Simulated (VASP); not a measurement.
Input of a VASP 6.6.1 run:

File INCAR:

```
PREC     = Accurate       # precision mode
ENCUT    = 520            # plane-wave cutoff, eV
EDIFF    = 1E-6           # SCF threshold, eV
ISMEAR   = -1             # smearing method
SIGMA    = 0.1            # smearing width, eV
LREAL    = F              # projectors in reciprocal space
LASPH    = T              # aspherical terms in the spheres
NELM     = 150            # most SCF steps
ALGO     = Normal         # electronic algorithm
ISIF     = 2              # what is computed and relaxed
LWAVE    = F              # write WAVECAR
LCHARG   = F              # write CHGCAR
ISPIN    = 2              # spin polarisation
MAGMOM   = 1.7 1.7        # initial moments
LORBIT   = 11             # projections on sites
LMAXMIX  = 4              # l up to which the mixer works
GGA      = CA             # functional
NBANDS   = 20             # bands
```

File KPOINTS:

```
Automatic mesh
0
Gamma
  20 20 11
```

Contents of POSCAR:

```
Co
1.0
    2.4281254785      0.0000000000      0.0000000000
   -1.2140627392      2.1028183479      0.0000000000
    0.0000000000      0.0000000000      3.9180450861
Co
2
Direct
    0.3333333333      0.6666666667      0.2500000000
    0.6666666667      0.3333333333      0.7500000000
```

Potentials or basis: VASP PAW LDA potentials, release 64 (Co).

Launch:

```bash
$ cat potpaw_LDA.64/Co/POTCAR > POTCAR
$ mpirun -np 1 vasp_std > vasp.out
```

Q: Predict the site moments.

A: Co +1.43 μB.

Q: Estimate the pressure.

A: -1.6 GPa.

Q: What does it give for the net moment?

A: 2.86 μB per cell.

Stress tensor (GPa, compression positive):
```
-1.47  0.00  0.00
 0.00 -1.47  0.00
 0.00  0.00 -1.82
```

Cost: the LDA single point behind this (2 atoms in its input) took 85 s (wall time) on one MPI rank of Intel Xeon 8481C. The host was shared, so the time is rough.
